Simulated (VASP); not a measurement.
PtSe, 2 atoms in the cell. The structure is hexagonal, space group P-6m2 (No. 187). The conventional cell has a = 3.702 Å, b = 3.702 Å, c = 3.613 Å, α = 90.00°, β = 90.00°, γ = 120.00°. Within 3.8 Å of Pt (site symmetry -6m2) lie 6 Se at 2.80 Å and 8 Pt at 3.61 to 3.70 Å. Se (site symmetry -6m2) has 6 Pt at 2.80 Å and 8 Se at 3.61 to 3.70 Å within 3.8 Å. 

| Property | Result |
| --- | --- |
| Program | VASP 6.6.1 |
| Task | relaxation of cell and atoms |
| Functional | PBE0 |
| Potentials or basis | VASP PAW PBE potentials, release 64 (Pt, Se) |
| Cutoff | 500 eV |
| k mesh | 4 × 4 × 4 |
| Occupations | fermi-dirac, width 0.05 eV |
| Spin | no spin polarisation |
| Dipole correction | no |
| Grid for exact exchange (PRECFOCK) | Normal |
| Second try | timeout |
| Further INCAR settings | ALGO = Normal; EDIFF = 1e-07; IBRION = 2; EDIFFG = -0.01; NSW = 60; ISIF = 3 |
| Share of exact exchange | 0.25 |

Potentials or basis: VASP PAW PBE potentials, release 64 (Pt, Se).

Run with:

```bash
$ cat potpaw_PBE.64/Pt/POTCAR potpaw_PBE.64/Se/POTCAR > POTCAR
$ cp INCAR.step1 INCAR
$ mpirun -np 8 vasp_std > vasp.out
$ cp INCAR.step2 INCAR
$ mpirun -np 8 vasp_std > vasp.out
```

Hardware: 8 MPI ranks on Intel(R) Xeon(R) Platinum 8375C CPU @ 2.90GHz (Ice Lake), with other jobs on the host.

Estimate the wall time of this run.

Run time: 25 min on 8 MPI ranks on Intel(R) Xeon(R) Platinum 8375C CPU @ 2.90GHz (Ice Lake) (shared host), peak memory 0.19 GiB a rank. Counts: k points 12, ion steps 12.
